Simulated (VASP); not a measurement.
# WSe2 (P6_3/mmc) in VASP: a series of runs

The runs below take WSe2 through single point, relaxation of cell and atoms, with LDA.

All numbers are computed with VASP 6.6.1; they aren't measurements. Logs are shortened: lines on timing, memory, paths and dates and some standing lists are left out, and cuts for length are marked.

## 1. The cell of the first run

Symmetry: P6_3/mmc, No. 194, hexagonal system. The conventional cell has a = 3.320 Å, b = 3.320 Å, c = 13.737 Å, α = 90.00°, β = 90.00°, γ = 120.00°. W (site symmetry -6m2) has 6 Se at 2.54 Å and 6 W at 3.32 Å within 3.4 Å. Within 3.4 Å of Se (site symmetry 3m) lie 3 W at 2.54 Å and 7 Se at 3.32 Å.

## 2. Single point, LDA

Input file INCAR:

```
  PREC = Accurate
  ENCUT = 520
  EDIFF = 1E-7
  ISMEAR = 0
  SIGMA = 0.1
  LREAL = F
  LASPH = T
  NELM = 60
  ALGO = Normal
  ISIF = 2
  LWAVE = F
  LCHARG = T
  GGA = CA
  LELF = T
  LVHAR = T
  NBANDS = 35
```

Input file KPOINTS:

```
regular mesh
0
Gamma
  6 6 2
```

Input file POSCAR:

```
WSe2
1.0
    3.3199329200      0.0000000000      0.0000000000
   -1.6599664600      2.8751462500      0.0000000000
    0.0000000000      0.0000000000     13.7371873000
W Se
2 4
Direct
    0.6666666700      0.3333333300      0.7500000000
    0.3333333300      0.6666666700      0.2500000000
    0.3333333300      0.6666666700      0.8710007900
    0.6666666700      0.3333333300      0.3710007900
    0.3333333300      0.6666666700      0.6289992100
    0.6666666700      0.3333333300      0.1289992100
```

Potentials or basis: VASP PAW LDA potentials, release 64 (W_sv, Se).

Started as:

```
$ cat potpaw_LDA.64/W_sv/POTCAR potpaw_LDA.64/Se/POTCAR > POTCAR
$ mpirun -np 1 vasp_std > vasp.out
```

OUTCAR:

```text
PREC = Accurate
   ENCUT = 520
   EDIFF = 1E-7
   ISMEAR = 0
   LREAL = F
   LASPH = T
   NELM = 60
   ISIF = 2
   GGA = CA

 ion  position               nearest neighbor table
   1  0.667  0.333  0.750-   3 2.54   5 2.54   3 2.54   5 2.54   3 2.54   5 2.54
   2  0.333  0.667  0.250-   4 2.54   6 2.54   4 2.54   6 2.54   4 2.54   6 2.54
   3  0.333  0.667  0.871-   1 2.54   1 2.54   1 2.54
   4  0.667  0.333  0.371-   2 2.54   2 2.54   2 2.54
   5  0.333  0.667  0.629-   1 2.54   1 2.54   1 2.54
   6  0.667  0.333  0.129-   2 2.54   2 2.54   2 2.54

  LATTYP: Found a hexagonal cell.
 ALAT       =     3.3199329200
 C/A-ratio  =     4.1377906214

  Lattice vectors:

 A1 = (   3.3199329200,   0.0000000000,   0.0000000000)
 A2 = (  -1.6599664600,   2.8751462500,   0.0000000000)
 A3 = (   0.0000000000,   0.0000000000,  13.7371873000)

Analysis of symmetry for initial positions (statically):
=====================================================================
 Subroutine PRICEL returns:
 Original cell was already a primitive cell.

 Routine SETGRP: Setting up the symmetry group for a
 hexagonal supercell.

 Subroutine GETGRP returns: Found 24 space group operations
 (whereof 12 operations were pure point group operations)
 out of a pool of 24 trial point group operations.

The static configuration has the point symmetry D_3d.
 The point group associated with its full space group is D_6h.

Analysis of symmetry for dynamics (positions and initial velocities):
=====================================================================
 Subroutine PRICEL returns:
 Original cell was already a primitive cell.

 Routine SETGRP: Setting up the symmetry group for a
 hexagonal supercell.

 Subroutine GETGRP returns: Found 24 space group operations
 (whereof 12 operations were pure point group operations)
 out of a pool of 24 trial point group operations.

The dynamic configuration has the point symmetry D_3d.
 The point group associated with its full space group is D_6h.

 Subroutine INISYM returns: Found 24 space group operations
 (whereof 12 operations are pure point group operations),
 and found     1 'primitive' translations

----------------------------------------------------------------------------------------

                                     Primitive cell

  volume of cell :     131.1255

  direct lattice vectors                    reciprocal lattice vectors
     3.319932920  0.000000000  0.000000000     0.301210905  0.173904197  0.000000000
    -1.659966460  2.875146250  0.000000000     0.000000000  0.347808394  0.000000000
     0.000000000  0.000000000 13.737187300     0.000000000  0.000000000  0.072795106

  length of vectors
     3.319932920  3.319932922 13.737187300     0.347808394  0.347808394  0.072795106

  position of ions in fractional coordinates (direct lattice)
     0.666666670  0.333333330  0.750000000
     0.333333330  0.666666670  0.250000000
     0.333333330  0.666666670  0.871000790
     0.666666670  0.333333330  0.371000790
     0.333333330  0.666666670  0.628999210
     0.666666670  0.333333330  0.128999210

  ion indices of the primitive-cell ions
   primitive index   ion index
                 1           1
                 2           2
                 3           3
                 4           4
                 5           5
                 6           6

----------------------------------------------------------------------------------------

 KPOINTS: regular mesh

Automatic generation of k-mesh.
 Grid dimensions read from file:
 generate k-points for:    6    6    2

 Generating k-lattice:

  Cartesian coordinates                     Fractional coordinates (reciprocal lattice)
     0.050201818  0.028984033  0.000000000     0.166666667  0.000000000  0.000000000
     0.000000000  0.057968066  0.000000000     0.000000000  0.166666667  0.000000000
     0.000000000  0.000000000  0.036397553     0.000000000  0.000000000  0.500000000

  Length of vectors
     0.057968066  0.057968066  0.036397553

  Shift w.r.t. Gamma in fractional coordinates (k-lattice)
     0.000000000  0.000000000  0.000000000

 Subroutine IBZKPT returns following result:
 ===========================================

 Found     14 irreducible k-points:

 Following reciprocal coordinates:
            Coordinates               Weight
  0.000000  0.000000  0.000000      1.000000
  0.166667 -0.000000  0.000000      6.000000
  0.333333  0.000000  0.000000      6.000000
  0.500000 -0.000000  0.000000      3.000000
  0.166667  0.166667  0.000000      6.000000
  0.333333  0.166667  0.000000     12.000000
  0.333333  0.333333  0.000000      2.000000
  0.000000  0.000000  0.500000      1.000000
  0.166667 -0.000000  0.500000      6.000000
  0.333333  0.000000  0.500000      6.000000
  0.500000 -0.000000  0.500000      3.000000
  0.166667  0.166667  0.500000      6.000000
  0.333333  0.166667  0.500000     12.000000
  0.333333  0.333333  0.500000      2.000000
   k-points           NKPTS =     14   k-points in BZ     NKDIM =     14   number of bands    NBANDS=     35
   number of dos      NEDOS =    301   number of ions     NIONS =      6
   total plane-waves  NPLWV =  84672
   dimension x,y,z NGX =    28 NGY =   28 NGZ =  108
   dimension x,y,z NGXF=    56 NGYF=   56 NGZF=  216
   ions per type =               2   4
   NGX,Y,Z   is equivalent  to a cutoff of  14.02, 14.02, 13.07 a.u.
   NGXF,Y,Z  is equivalent  to a cutoff of  28.04, 28.04, 26.14 a.u.
 SYSTEM =  unknown system
   PREC   = accura    normal or accurate (medium, high low for compatibility)
   ISTART =      0    job   : 0-new  1-cont  2-samecut
   ICHARG =      2    charge: 1-file 2-atom 10-const
   ISPIN  =      1    spin polarized calculation?
   LNONCOLLINEAR =      F non collinear calculations
   LSORBIT =      F    spin-orbit coupling
   LASPH  =      T    aspherical Exc in radial PAW
   ENCUT  =  520.0 eV  38.22 Ry    6.18 a.u.   6.17  6.17 25.54*2*pi/ulx,y,z
   NELM   =     60;   NELMIN=  2; NELMDL= -5     # of ELM steps
   EDIFF  = 0.1E-06   stopping-criterion for ELM
   LREAL  =      F    real-space projection
   EDIFFG = 0.1E-05   stopping-criterion for IOM
   NSW    =      0    number of steps for IOM
   IBRION =     -1    ionic relax: 0-MD 1-quasi-New 2-CG
   NFREE  =      0    steps in history (QN), initial steepest desc. (CG)
   ISIF   =      2    stress and relaxation
   ISYM   =      2    0-nonsym 1-usesym 2-fastsym
   POTIM  = 0.5000    time-step for ionic-motion
   TEBEG  =    0.0;   TEEND  =   0.0 temperature during run
   PSTRESS=    0.0 pullay stress
   NELECT =      52.0000    total number of electrons
   NUPDOWN=      -1.0000    fix difference up-down
   EMIN   =  10.00;   EMAX   =-10.00  energy-range for DOS
   EFERMI =   0.00;   METHOD = LEGACY
   ISMEAR =     0;   SIGMA  =   0.10  broadening in eV -4-tet -1-fermi 0-gaus
   EFERMI_NEDOS =   21; number of points for ismear=-14 and -15
   IALGO  =     38    algorithm
   IMIX   =      4    mixing-type and parameters
     AMIX     =   0.40;   BMIX     =  1.00
     AMIX_MAG =   1.60;   BMIX_MAG =  1.00
  volume/ion in A,a.u.               =      21.85       147.48
  Fermi-wavevector in a.u.,A,eV,Ry     =   1.202764  2.272894 19.682734  1.446640
  Thomas-Fermi vector in A             =   2.338536
   LORBIT       =      0    0 simple, 1 ext, 2 COOP (PROOUT), +10 PAW based schemes
   GGA     = CA    functional components
   LHFCALC =     F    Hartree Fock is set to
   AEXX    =    0.0000 exact exchange contribution
   IVDW    =     0    specifies the selected vdW correction
   LEPSILON=     F    determine dielectric tensor
   LRPA    =     F    only Hartree local field effects (RPA)
 non-spin polarized calculation
 Gauss-broadening in eV      SIGMA  =   0.10
  energy-cutoff  :      520.00
  volume of cell :      131.13
 maximum number of plane-waves:      3568
 NGX is ok and might be reduce to    28

 number of electron      51.9999998 magnetization

 Free energy of the ion-electron system (eV)
  ---------------------------------------------------
  ext. energy  EPLUGINS =         0.00000000
  ---------------------------------------------------
  free energy    TOTEN  =       -48.34718306 eV

  energy without entropy =      -48.34718306  energy(sigma->0) =      -48.34718306

 E-fermi :   5.9473     XC(G=0): -10.5383

 val. band max:        5.2950957742   @ k =   0.0000   0.0000   0.0000
 cond. band min:       6.4495250277   @ k =   0.1667   0.1667   0.0000
 fundamental gap:      1.1544292535
 Fermi energy:         5.9472630554

 k-point     1 :       0.0000    0.0000    0.0000
  band No.  band energies     occupation
      1     -68.5089      2.00000
      2     -68.5089      2.00000
      3     -33.0009      2.00000
      4     -33.0009      2.00000
      5     -32.8854      2.00000
      6     -32.8854      2.00000
[... 27 lines left out ...]
     34       8.2517      0.00000
     35       9.5130      0.00000

 k-point     2 :       0.1667   -0.0000    0.0000
  band No.  band energies     occupation
      1     -68.5065      2.00000
      2     -68.5065      2.00000
      3     -32.9905      2.00000
      4     -32.9905      2.00000
      5     -32.9399      2.00000
      6     -32.9399      2.00000
[... 27 lines left out ...]
     34       8.6317      0.00000
     35      11.0319      0.00000

 k-point     3 :       0.3333    0.0000    0.0000
  band No.  band energies     occupation
      1     -68.5019      2.00000
      2     -68.5019      2.00000
      3     -33.0474      2.00000
      4     -33.0474      2.00000
      5     -32.9695      2.00000
      6     -32.9695      2.00000
[... 27 lines left out ...]
     34       9.3999      0.00000
     35      10.7557      0.00000

 k-point     4 :       0.5000   -0.0000    0.0000
  band No.  band energies     occupation
      1     -68.4996      2.00000
      2     -68.4996      2.00000
      3     -33.1004      2.00000
      4     -33.1004      2.00000
      5     -32.9590      2.00000
      6     -32.9590      2.00000
[... 27 lines left out ...]
     34       9.3400      0.00000
     35       9.6374      0.00000

 k-point     5 :       0.1667    0.1667    0.0000
  band No.  band energies     occupation
      1     -68.5030      2.00000
      2     -68.5030      2.00000
      3     -33.0107      2.00000
      4     -33.0107      2.00000
      5     -32.9748      2.00000
      6     -32.9748      2.00000
[... 258 lines left out ...]
 k-point    12 :       0.1667    0.1667    0.5000
  band No.  band energies     occupation
      1     -68.5030      2.00000
      2     -68.5030      2.00000
      3     -33.0107      2.00000
      4     -33.0107      2.00000
      5     -32.9748      2.00000
      6     -32.9748      2.00000
[... 27 lines left out ...]
     34       9.3256      0.00000
     35      12.2352      0.00000

 k-point    13 :       0.3333    0.1667    0.5000
  band No.  band energies     occupation
      1     -68.4995      2.00000
      2     -68.4995      2.00000
      3     -33.0735      2.00000
      4     -33.0735      2.00000
      5     -32.9640      2.00000
      6     -32.9640      2.00000
[... 27 lines left out ...]
     34       9.3853      0.00000
     35      10.7274      0.00000

 k-point    14 :       0.3333    0.3333    0.5000
  band No.  band energies     occupation
      1     -68.4984      2.00000
      2     -68.4984      2.00000
      3     -33.0471      2.00000
      4     -33.0471      2.00000
      5     -33.0238      2.00000
      6     -33.0238      2.00000
[... 27 lines left out ...]
     34       9.7230      0.00000
     35      11.2263      0.00000

------------------------ aborting loop because EDIFF is reached ----------------------------------------

  FORCE on cell =-STRESS in cart. coord.  units (eV):
  Direction    XX          YY          ZZ          XY          YZ          ZX
  --------------------------------------------------------------------------------------
  -------------------------------------------------------------------------------------
  Total       -4.3365709     -4.3365709     -2.8615402      0.0000000      0.0000000      0.0000000
  in kB      -52.9870767    -52.9870768    -34.9641815      0.0000000      0.0000000      0.0000000
  external PRESSURE =     -46.9794450 kB  Pullay stress =       0.0000000 kB

 VOLUME and BASIS-vectors are now :
 -----------------------------------------------------------------------------
  energy-cutoff  :      520.00
  volume of cell :      131.13
      direct lattice vectors                 reciprocal lattice vectors
     3.319932920  0.000000000  0.000000000     0.301210905  0.173904197  0.000000000
    -1.659966460  2.875146250  0.000000000     0.000000000  0.347808394  0.000000000
     0.000000000  0.000000000 13.737187300     0.000000000  0.000000000  0.072795106

 POSITION                                       TOTAL-FORCE (eV/Angst)
 -----------------------------------------------------------------------------------
      1.65997      0.95838     10.30289         0.000000      0.000000     -0.000000
     -0.00000      1.91676      3.43430        -0.000000     -0.000000     -0.000000
     -0.00000      1.91676     11.96510         0.000000     -0.000000     -0.233193
      1.65997      0.95838      5.09651        -0.000000      0.000000     -0.233193
     -0.00000      1.91676      8.64068         0.000000      0.000000      0.233193
      1.65997      0.95838      1.77209        -0.000000      0.000000      0.233193
 -----------------------------------------------------------------------------------
    total drift:                               -0.000010      0.000006     -0.000000

  FREE ENERGIE OF THE ION-ELECTRON SYSTEM (eV)
  ---------------------------------------------------
  free  energy   TOTEN  =       -48.3471830582 eV

  energy  without entropy=      -48.3471830582  energy(sigma->0) =      -48.34718306
```

It took 68 s on 1 thread of Intel Xeon Platinum 8259CL at 2.50GHz (Skylake/Cascade Lake), shared host; peak memory 0.25 GiB.

What came out:

```yaml
Free_energy: -48.3472 eV
Pressure: -4.7 GPa
Largest_force: 0.233 eV/Å
Band_gap_on_the_k_mesh: 1.15 eV (least direct gap 1.45 eV)
```

Forces on the atoms (eV/Å):
```
W    0.000  0.000  0.000
W    0.000  0.000  0.000
Se   0.000  0.000 -0.233
Se   0.000  0.000 -0.233
Se   0.000  0.000  0.233
Se   0.000  0.000  0.233
```

Levels at points of the mesh, in eV from the valence-band top:
```
           k point  band 24  band 25  band 26  band 27  band 28  band 29
(0.00, 0.00, 0.00)    -1.31    -0.85     0.00     2.69     2.69     2.71
(0.50, 0.00, 0.00)    -1.20    -1.13    -1.10     2.09     2.11     2.37
(0.00, 0.00, 0.50)    -1.49    -0.23    -0.23     2.70     2.70     2.70
(0.50, 0.00, 0.50)    -1.16    -1.16    -1.16     2.10     2.10     2.49
```

Caveat: the cell stands under tension; spin-orbit coupling is left out, which moves the levels of the heavy elements. A k mesh can miss the band edges.

## 3. Single point, LDA

This run uses another cell than the first one, of 19.55 Å³/atom.

Input file INCAR:

```
SYSTEM = WSe2
PREC     = Accurate       ! precision mode
ENCUT    = 520            ! plane-wave cutoff, eV
EDIFF    = 1E-7           ! SCF threshold, eV
ISMEAR   = 0              ! smearing method
SIGMA    = 0.02           ! smearing width, eV
LREAL    = .FALSE.        ! projectors in reciprocal space
LASPH    = .TRUE.         ! aspherical terms in the spheres
NELM     = 60             ! most SCF steps
ALGO     = Normal         ! electronic algorithm
ISIF     = 2              ! what is computed and relaxed
LWAVE    = .FALSE.        ! write WAVECAR
LCHARG   = .FALSE.        ! write CHGCAR
NBANDS   = 35             ! bands
```

Input file KPOINTS:

```
Automatic mesh
0
G
  9 9 2
  0 0 0
```

Input file POSCAR:

```
WSe2
1.0
    3.2497752219      0.0000000000      0.0000000000
   -1.6248876110      2.8143878988      0.0000000000
    0.0000000000      0.0000000000     12.8226996398
W Se
2 4
Direct
    0.6666666667      0.3333333333      0.7500000000
    0.3333333333      0.6666666667      0.2500000000
    0.3333333333      0.6666666667      0.8799868477
    0.6666666667      0.3333333333      0.3799868477
    0.3333333333      0.6666666667      0.6200131523
    0.6666666667      0.3333333333      0.1200131523
```

Potentials or basis: VASP PAW LDA potentials, release 64 (W_sv, Se).

Started as:

```
$ cat potpaw_LDA.64/W_sv/POTCAR potpaw_LDA.64/Se/POTCAR > POTCAR
$ mpirun -np 1 vasp_std > vasp.out
```

It took 64 s on 1 thread of Intel Xeon Platinum 8259CL at 2.50GHz (Skylake/Cascade Lake), shared host; peak memory 0.23 GiB.

Results (log left out):

| Property | Result |
| --- | --- |
| Free energy | -48.4908 eV |
| Pressure | 0.8 GPa |
| Largest force | 0.103 eV/Å |
| Band gap on the k mesh | 0.98 eV (least direct gap 1.62 eV) |

Forces on the atoms (eV/Å):
```
W    0.000  0.000  0.000
W    0.000  0.000  0.000
Se   0.000  0.000  0.103
Se   0.000  0.000  0.103
Se   0.000  0.000 -0.103
Se   0.000  0.000 -0.103
```

Stress tensor (GPa, compression positive):
```
0.72 0.00 0.00
0.00 0.72 0.00
0.00 0.00 0.93
```

Levels at points of the mesh, in eV from the valence-band top:
| k point | band 24 | band 25 | band 26 | band 27 | band 28 | band 29 |
| --- | --- | --- | --- | --- | --- | --- |
| (0.00, 0.00, 0.00) | -1.28 | -1.01 | 0.00 | 2.72 | 2.72 | 2.78 |
| (0.00, 0.00, 0.50) | -1.53 | -0.23 | -0.23 | 2.73 | 2.73 | 2.73 |

Caveat: spin-orbit coupling is left out, which moves the levels of the heavy elements. A k mesh can miss the band edges.

## 4. Single point, LDA

This run uses another cell than the first one, of 19.55 Å³/atom.

Input file INCAR:

```
PREC = Accurate
ENCUT = 520
EDIFF = 1E-7
ISMEAR = 0
SIGMA = 0.02
LREAL = F
LASPH = T
NELM = 80
ALGO = Normal
ISIF = 2
LWAVE = F
LCHARG = F
GGA = CA
NBANDS = 35
```

Input file KPOINTS:

```
regular mesh
0
Gamma
  9 9 2
```

POSCAR is that of step 3.

Started as:

```
$ cat potpaw_LDA.64/W_sv/POTCAR potpaw_LDA.64/Se/POTCAR > POTCAR
$ mpirun -np 1 vasp_std > vasp.out
```

Run time: 64 s. Hardware: 1 thread of Intel Xeon Platinum 8259CL at 2.50GHz (Skylake/Cascade Lake), shared host; peak memory 0.23 GiB.

It converged, with:

| Item | Value |
| --- | --- |
| Free energy | -48.4908 eV |
| Pressure | 0.8 GPa |
| Largest force | 0.103 eV/Å |
| Band gap on the k mesh | 0.98 eV (least direct gap 1.62 eV) |

Forces on the atoms (eV/Å):
```
W    0.000  0.000  0.000
W    0.000  0.000  0.000
Se   0.000  0.000  0.103
Se   0.000  0.000  0.103
Se   0.000  0.000 -0.103
Se   0.000  0.000 -0.103
```

Stress tensor (GPa, compression positive):
```
0.72 0.00 0.00
0.00 0.72 0.00
0.00 0.00 0.93
```

Levels at points of the mesh, in eV from the valence-band top:
```
           k point  band 22  band 23  band 24  band 25  band 26  band 27  band 28  band 29  band 30  band 31
(0.00, 0.00, 0.00)    -1.50    -1.50    -1.28    -1.01     0.00     2.72     2.72     2.78     2.78     2.83
(0.00, 0.00, 0.50)    -1.53    -1.53    -1.53    -0.23    -0.23     2.73     2.73     2.73     2.73     2.97
```

Caveat: spin-orbit coupling is left out, which moves the levels of the heavy elements.

[end of part 1 of 2]
